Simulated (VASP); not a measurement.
Crystal: CaS.

```
CELL_PARAMETERS angstrom
0.00000 2.85237 2.85237
2.85237 0.00000 2.85237
2.85237 2.85237 0.00000
ATOMIC_POSITIONS crystal
Ca 0.00000 0.00000 0.00000
S 0.50000 0.50000 0.50000
```

| Quantity | Value |
| --- | --- |
| Program | VASP 6.6.1 |
| Task | relaxation of cell and atoms |
| Functional | LDA |
| Potentials or basis | VASP PAW LDA potentials, release 64 (Ca_sv, S) |
| Cutoff | 500 eV |
| k mesh | 8 × 8 × 8 |
| Occupations | gaussian, width 0.02 eV |
| Spin | no spin polarisation |

At the start: pressure -4.2 GPa; volume 23.21 Å³/atom.

Task: How do energy, volume and symmetry change on relaxing?

Result: Over 3 steps the energy falls by 21.9 meV/atom and the volume is 21.61 Å³/atom (-6.9 %); space group Fm-3m (No. 225, to 0.1 Å) before and after.

Step by step:
| step | energy change (eV) | largest force (eV/Å) | pressure (GPa) | volume (Å³) |
| --- | --- | --- | --- | --- |
| 1 | 0.0000 | 0.0000 | -4.15 | 46.41 |
| 2 | -0.0410 | 0.0000 | 1.22 | 42.49 |
| 3 | -0.0438 | 0.0000 | 0.01 | 43.23 |

Final structure:
```
Ca S
1.0
     0.00000    2.78558    2.78558
     2.78558    0.00000    2.78558
     2.78558    2.78558    0.00000
Ca S
1 1
Direct
  0.00000 0.00000 0.00000
  0.50000 0.50000 0.50000
```

Time and hardware: the LDA cell relaxation behind this (2 atoms in its input) took 44 s on one MPI rank of Intel Xeon Platinum 8259CL (Skylake/Cascade Lake). Command: `mpirun -np 1 vasp_std > vasp.out`. The host was shared with other jobs, which can slow a run.
